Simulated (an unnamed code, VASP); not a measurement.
**One calculation of NaS6, two programs**

```
Na S
1.0
     5.48885    0.00000    0.00000
     0.00000    5.48885    0.00000
     0.00000    0.00000    5.48885
Na S
1 6
Direct
  0.00000 0.00000 0.00000
  0.20700 0.50000 0.50000
  0.50000 0.20700 0.50000
  0.79300 0.50000 0.50000
  0.50000 0.79300 0.50000
  0.50000 0.50000 0.20700
  0.50000 0.50000 0.79300
```

Change from the starting cell: species swapped into the YbB6 type (Pm-3m, No. 221).

Alike in both runs: task relaxation of cell and atoms; functional PBE; k mesh 4 × 4 × 4; occupations gaussian, width 0.1 eV; no spin polarisation.

|  | VASP | unnamed code |
| --- | --- | --- |
| version | VASP 6.6.1 | unnamed code |
| potentials or method | VASP PAW PBE potentials, release 64 (Na_pv, S), cutoff 600 eV | scalar-relativistic, plane waves, PAW |
| valence electrons in the cell | 43 | 45 |

|  | VASP | unnamed code | unnamed code less VASP |
| --- | --- | --- | --- |
| gap on the k mesh at the Fermi level, each at its own relaxed structure (eV) | none | none | - |
| relaxed volume (Å³/atom) | 36.90 | 35.89 | -1.008 |
| relaxed cell length with the largest relative difference (Å) | 6.369 | 6.310 | -0.0585 |

A gap of «none» marks a metal or a gap that the smearing closes. VASP's potentials hold 43 valence electrons a cell and the unnamed code's 45, so a difference there can come from the potentials and not from the codes.

Noted on VASP's run: the volume moved by over 15 %.

How long it took:

- unnamed code: 29 s of wall time on 1 thread of an Arm Neoverse V1, started by `dft run input.yaml --threads 1 --pin off --max-ram 2048MiB --backend cpu --events-out ev --progress --plain --runs-dir out`.

Each time is that of a single run on a shared host, so it is rough. The unnamed code's time covers its whole relaxation, of 8 steps. The unnamed code was a development build. These times show the scale of the cost.
